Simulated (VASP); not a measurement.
# Pb (P6_3/mmc) in VASP: single point with BLYP+D3(BJ)

Aim: the single point of Pb with BLYP+D3(BJ).

Program: VASP 6.6.1. These are calculated values, not measurements. Logs are shortened: lines on timing, memory, paths and dates and some standing lists are left out, and cuts for length are marked.

## (1) The cell of the first run

The structure is hexagonal, space group P6_3/mmc (No. 194). The conventional cell has a = 3.616 Å, b = 3.616 Å, c = 10.810 Å, α = 90.00°, β = 90.00°, γ = 120.00°. Within 4.5 Å of Pb (site symmetry -3m) lie 12 Pb at 3.41 to 3.62 Å. Pb (site symmetry -6m2) has 12 Pb at 3.41 to 3.62 Å within 4.5 Å.

This isn't the form of Pb at room conditions, which is fcc.

## (2) Single point, BLYP+D3(BJ)

Contents of INCAR:

```
AGGAC    = 1.0          
AGGAX    = 1.0          
ALDAC    = 0.0          
ALDAX    = 1.0          
ALGO     = Normal         # electronic algorithm
EDIFF    = 1E-6           # SCF threshold, eV
ENCUT    = 500            # plane-wave cutoff, eV
GGA      = B5             # functional
GGA_COMPAT= F            
ISIF     = 2              # what is computed and relaxed
ISMEAR   = -1             # smearing method
IVDW     = 12             # dispersion correction
LASPH    = T              # aspherical terms in the spheres
LCHARG   = F              # write CHGCAR
LREAL    = F              # projectors in reciprocal space
LWAVE    = F              # write WAVECAR
NBANDS   = 36             # bands
NELM     = 120            # most SCF steps
PREC     = Accurate       # precision mode
SIGMA    = 0.2            # smearing width, eV
VDW_A1   = 0.4298       
VDW_A2   = 4.2359       
VDW_S6   = 1.0          
VDW_S8   = 2.6996
```

Contents of KPOINTS:

```
k-points
0
Gamma
  4 4 1
```

Contents of POSCAR:

```
Pb
1.0
    3.6158711538      0.0000000000      0.0000000000
   -1.8079355769      3.1314362760      0.0000000000
    0.0000000000      0.0000000000     10.8097763311
Pb
4
Direct
    0.0000000000      0.0000000000      0.0000000000
    0.3333333333      0.6666666667      0.2500000000
    0.0000000000      0.0000000000      0.5000000000
    0.6666666667      0.3333333333      0.7500000000
```

Potentials or basis: VASP PAW PBE potentials, release 64 (Pb_d).

Command:

```
$ cat potpaw_PBE.64/Pb_d/POTCAR > POTCAR
$ mpirun -np 1 vasp_std > vasp.out
```

OUTCAR:

```text
EDIFF = 1E-6
   ENCUT = 500
   GGA = B5
   ISIF = 2
   ISMEAR = -1
   IVDW = 12
   LASPH = T
   LREAL = F
   NELM = 120
   PREC = Accurate
 IVDW          = 12

 ion  position               nearest neighbor table
   1  0.000  0.000  0.000-   2 3.41   4 3.41   2 3.41   4 3.41   4 3.41   2 3.41
   2  0.333  0.667  0.250-   1 3.41   3 3.41   1 3.41   3 3.41   1 3.41   3 3.41
   3  0.000  0.000  0.500-   2 3.41   4 3.41   2 3.41   4 3.41   4 3.41   2 3.41
   4  0.667  0.333  0.750-   1 3.41   3 3.41   1 3.41   3 3.41   1 3.41   3 3.41

  LATTYP: Found a hexagonal cell.
 ALAT       =     3.6158711538
 C/A-ratio  =     2.9895358190

  Lattice vectors:

 A1 = (   3.6158711538,   0.0000000000,   0.0000000000)
 A2 = (  -1.8079355769,   3.1314362760,   0.0000000000)
 A3 = (   0.0000000000,   0.0000000000,  10.8097763311)

Analysis of symmetry for initial positions (statically):
=====================================================================
 Subroutine PRICEL returns:
 Original cell was already a primitive cell.

 Routine SETGRP: Setting up the symmetry group for a
 hexagonal supercell.

 Subroutine GETGRP returns: Found 24 space group operations
 (whereof 12 operations were pure point group operations)
 out of a pool of 24 trial point group operations.

The static configuration has the point symmetry D_3d.
 The point group associated with its full space group is D_6h.

Analysis of symmetry for dynamics (positions and initial velocities):
=====================================================================
 Subroutine PRICEL returns:
 Original cell was already a primitive cell.

 Routine SETGRP: Setting up the symmetry group for a
 hexagonal supercell.

 Subroutine GETGRP returns: Found 24 space group operations
 (whereof 12 operations were pure point group operations)
 out of a pool of 24 trial point group operations.

The dynamic configuration has the point symmetry D_3d.
 The point group associated with its full space group is D_6h.

 Subroutine INISYM returns: Found 24 space group operations
 (whereof 12 operations are pure point group operations),
 and found     1 'primitive' translations

----------------------------------------------------------------------------------------

                                     Primitive cell

  volume of cell :     122.3977

  direct lattice vectors                    reciprocal lattice vectors
     3.615871154  0.000000000  0.000000000     0.276558527  0.159671140  0.000000000
    -1.807935577  3.131436276  0.000000000     0.000000000  0.319342280  0.000000000
     0.000000000  0.000000000 10.809776331     0.000000000  0.000000000  0.092508852

  length of vectors
     3.615871154  3.615871154 10.809776331     0.319342280  0.319342280  0.092508852

  position of ions in fractional coordinates (direct lattice)
     0.000000000  0.000000000  0.000000000
     0.333333333  0.666666667  0.250000000
     0.000000000  0.000000000  0.500000000
     0.666666667  0.333333333  0.750000000

  ion indices of the primitive-cell ions
   primitive index   ion index
                 1           1
                 2           2
                 3           3
                 4           4

----------------------------------------------------------------------------------------

 KPOINTS: k-points

Automatic generation of k-mesh.
 Grid dimensions read from file:
 generate k-points for:    4    4    1

 Generating k-lattice:

  Cartesian coordinates                     Fractional coordinates (reciprocal lattice)
     0.069139632  0.039917785  0.000000000     0.250000000 -0.000000000  0.000000000
     0.000000000  0.079835570  0.000000000     0.000000000  0.250000000  0.000000000
     0.000000000  0.000000000  0.092508852     0.000000000  0.000000000  1.000000000

  Length of vectors
     0.079835570  0.079835570  0.092508852

  Shift w.r.t. Gamma in fractional coordinates (k-lattice)
     0.000000000  0.000000000  0.000000000

 Subroutine IBZKPT returns following result:
 ===========================================

 Found      4 irreducible k-points:

 Following reciprocal coordinates:
            Coordinates               Weight
  0.000000  0.000000  0.000000      1.000000
  0.250000  0.000000  0.000000      6.000000
  0.500000  0.000000  0.000000      3.000000
  0.250000  0.250000  0.000000      6.000000
   k-points           NKPTS =      4   k-points in BZ     NKDIM =      4   number of bands    NBANDS=     36
   number of dos      NEDOS =    301   number of ions     NIONS =      4
   total plane-waves  NPLWV =  62720
   dimension x,y,z NGX =    28 NGY =   28 NGZ =   80
   dimension x,y,z NGXF=    56 NGYF=   56 NGZF=  160
   ions per type =               4
   NGX,Y,Z   is equivalent  to a cutoff of  12.87, 12.87, 12.30 a.u.
   NGXF,Y,Z  is equivalent  to a cutoff of  25.75, 25.75, 24.61 a.u.
 SYSTEM =  unknown system
   PREC   = accura    normal or accurate (medium, high low for compatibility)
   ISTART =      0    job   : 0-new  1-cont  2-samecut
   ICHARG =      2    charge: 1-file 2-atom 10-const
   ISPIN  =      1    spin polarized calculation?
   LNONCOLLINEAR =      F non collinear calculations
   LSORBIT =      F    spin-orbit coupling
   LASPH  =      T    aspherical Exc in radial PAW
   ENCUT  =  500.0 eV  36.75 Ry    6.06 a.u.   6.59  6.59 19.71*2*pi/ulx,y,z
   NELM   =    120;   NELMIN=  2; NELMDL= -5     # of ELM steps
   EDIFF  = 0.1E-05   stopping-criterion for ELM
   LREAL  =      F    real-space projection
   EDIFFG = 0.1E-04   stopping-criterion for IOM
   NSW    =      0    number of steps for IOM
   IBRION =     -1    ionic relax: 0-MD 1-quasi-New 2-CG
   NFREE  =      0    steps in history (QN), initial steepest desc. (CG)
   ISIF   =      2    stress and relaxation
   ISYM   =      2    0-nonsym 1-usesym 2-fastsym
   POTIM  = 0.5000    time-step for ionic-motion
   TEBEG  =    0.0;   TEEND  =   0.0 temperature during run
   PSTRESS=    0.0 pullay stress
   NELECT =      56.0000    total number of electrons
   NUPDOWN=      -1.0000    fix difference up-down
   EMIN   =  10.00;   EMAX   =-10.00  energy-range for DOS
   EFERMI =   0.00;   METHOD = LEGACY
   ISMEAR =    -1;   SIGMA  =   0.20  broadening in eV -4-tet -1-fermi 0-gaus
   EFERMI_NEDOS =   21; number of points for ismear=-14 and -15
   IALGO  =     38    algorithm
   IMIX   =      4    mixing-type and parameters
     AMIX     =   0.40;   BMIX     =  1.00
     AMIX_MAG =   1.60;   BMIX_MAG =  1.00
  volume/ion in A,a.u.               =      30.60       206.50
  Fermi-wavevector in a.u.,A,eV,Ry     =   1.261478  2.383848 21.651323  1.591327
  Thomas-Fermi vector in A             =   2.394935
   LORBIT       =      0    0 simple, 1 ext, 2 COOP (PROOUT), +10 PAW based schemes
   GGA     = B5    functional components
   LHFCALC =     F    Hartree Fock is set to
   AEXX    =    0.0000 exact exchange contribution
   IVDW    =    12    specifies the selected vdW correction
   LEPSILON=     F    determine dielectric tensor
   LRPA    =     F    only Hartree local field effects (RPA)
 non-spin polarized calculation
  energy-cutoff  :      500.00
  volume of cell :      122.40
 maximum number of plane-waves:      3147
 NGX is ok and might be reduce to    28

 number of electron      56.0000002 magnetization

 Free energy of the ion-electron system (eV)
  ---------------------------------------------------
  ext. energy  EPLUGINS =         0.00000000
  ---------------------------------------------------
  free energy    TOTEN  =       -11.15377135 eV

  energy without entropy =      -10.81291283  energy(sigma->0) =      -10.98334209

 E-fermi :   7.4630     XC(G=0):  -9.5507

 val. band max:        6.9821007647   @ k =   0.2500   0.2500   0.0000
 cond. band min:       7.5293897995   @ k =   0.2500   0.0000   0.0000
 fundamental gap:      0.5472890348
 Fermi energy:         7.4630287315

 k-point     1 :       0.0000    0.0000    0.0000
  band No.  band energies     occupation
      1      -9.5086      2.00000
      2      -9.4890      2.00000
      3      -9.4890      2.00000
      4      -9.4887      2.00000
      5      -9.4355      2.00000
      6      -9.4355      2.00000
[... 28 lines left out ...]
     35      14.1899      0.00000
     36      15.6550      0.00000

 k-point     2 :       0.2500    0.0000    0.0000
  band No.  band energies     occupation
      1      -9.5301      2.00000
      2      -9.5192      2.00000
      3      -9.4839      2.00000
      4      -9.4733      2.00000
      5      -9.4557      2.00000
      6      -9.4388      2.00000
[... 28 lines left out ...]
     35      13.2860      0.00000
     36      14.0384      0.00000

 k-point     3 :       0.5000    0.0000    0.0000
  band No.  band energies     occupation
      1      -9.5928      2.00000
      2      -9.5614      2.00000
      3      -9.5164      2.00000
      4      -9.5009      2.00000
      5      -9.5000      2.00000
      6      -9.4117      2.00000
[... 28 lines left out ...]
     35      12.7239      0.00000
     36      13.1373      0.00000

 k-point     4 :       0.2500    0.2500    0.0000
  band No.  band energies     occupation
      1      -9.5321      2.00000
      2      -9.5304      2.00000
      3      -9.5069      2.00000
      4      -9.4670      2.00000
      5      -9.4538      2.00000
      6      -9.4349      2.00000
[... 28 lines left out ...]
     35      11.1484      0.00000
     36      12.6257      0.00000

------------------------ aborting loop because EDIFF is reached ----------------------------------------

 Edisp (eV)   -3.96617

 E8    (eV) :    -3.1171

  FORCE on cell =-STRESS in cart. coord.  units (eV):
  Direction    XX          YY          ZZ          XY          YZ          ZX
  --------------------------------------------------------------------------------------
  -------------------------------------------------------------------------------------
  Total       0.08648     0.08648     0.10742     0.00000    -0.00000     0.00000
  in kB       1.13204     1.13204     1.40613     0.00000    -0.00000     0.00000
  external pressure =        1.22 kB  Pullay stress =        0.00 kB

 VOLUME and BASIS-vectors are now :
 -----------------------------------------------------------------------------
  energy-cutoff  :      500.00
  volume of cell :      122.40
      direct lattice vectors                 reciprocal lattice vectors
     3.615871154  0.000000000  0.000000000     0.276558527  0.159671140  0.000000000
    -1.807935577  3.131436276  0.000000000     0.000000000  0.319342280  0.000000000
     0.000000000  0.000000000 10.809776331     0.000000000  0.000000000  0.092508852

 POSITION                                       TOTAL-FORCE (eV/Angst)
 -----------------------------------------------------------------------------------
      0.00000      0.00000      0.00000        -0.000000      0.000000      0.000000
     -0.00000      2.08762      2.70244         0.000000     -0.000000     -0.000000
      0.00000      0.00000      5.40489        -0.000000      0.000000      0.000000
      1.80794      1.04381      8.10733        -0.000000      0.000000      0.000000
 -----------------------------------------------------------------------------------
    total drift:                                0.000000     -0.000000      0.000000

  FREE ENERGIE OF THE ION-ELECTRON SYSTEM (eV)
  ---------------------------------------------------
  free  energy   TOTEN  =       -15.1199443509 eV

  energy  without entropy=      -14.7790858333  energy(sigma->0) =      -14.94951509
```

Wall time 65 s (1 thread of Intel Xeon (Emerald Rapids), shared host); peak memory 0.24 GiB.

Results:

```
Free energy                : -15.1199 eV
Pressure                   : 0.1 GPa
Band gap on the k mesh     : zero (bands 28 and 29 overlap by 5.36 eV)
Dispersion energy per atom : -0.992 eV
```

Caveat: the k points lie up to 0.58 Å⁻¹ apart, too coarse for converged energies and pressures of a metal; the PAW data sets were made with another functional, which shifts forces and pressure a little; spin-orbit coupling is left out, which moves the levels of the heavy elements.

The gap in the log of VASP goes by the Fermi energy; the results here count the filled bands.